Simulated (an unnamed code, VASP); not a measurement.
# Two plane-wave programs on Pt

```
Pt
1.0
     4.29942    0.00000    0.00000
    -2.14971    3.72340    0.00000
     0.00000    0.00000    4.95913
Pt
4
Direct
  0.00000 0.00000 0.25000
  0.00000 0.00000 0.75000
  0.33333 0.66667 0.75000
  0.66667 0.33333 0.25000
```

Alike in both runs: functional PBEsol; k mesh 6 × 6 × 4; occupations gaussian, width 0.1 eV; no spin polarisation.

The unnamed code relaxed the structure, and its values are those at the end. VASP's run is a single point on that final structure, the one shown.

|  | VASP | unnamed code |
| --- | --- | --- |
| version | VASP 6.6.1 | unnamed code |
| potentials or method | VASP PAW PBE potentials, release 64 (Pt) | scalar-relativistic, plane waves, PAW |
| plane-wave cutoff (eV) | 520 | 420 |
| valence electrons in the cell | 40 | 72 |

VASP gave:

| Property | Result |
| --- | --- |
| gap on the k mesh at the Fermi level (eV) | none |
| pressure (GPa) | -0.4 |

**Question.** What did the unnamed code give for the same quantities?

**Answer.** gap on the k mesh at the Fermi level (eV): none; pressure (GPa): 0.0.

VASP's potentials were made for PBE, not for PBEsol. A gap of «none» marks a metal or a gap that the smearing closes. The functional is the same, so the differences come from potentials, cutoffs and numerics. VASP's potentials hold 40 valence electrons a cell and the unnamed code's 72, so a difference there can come from the potentials and not from the codes.

Spin-orbit coupling is off throughout.
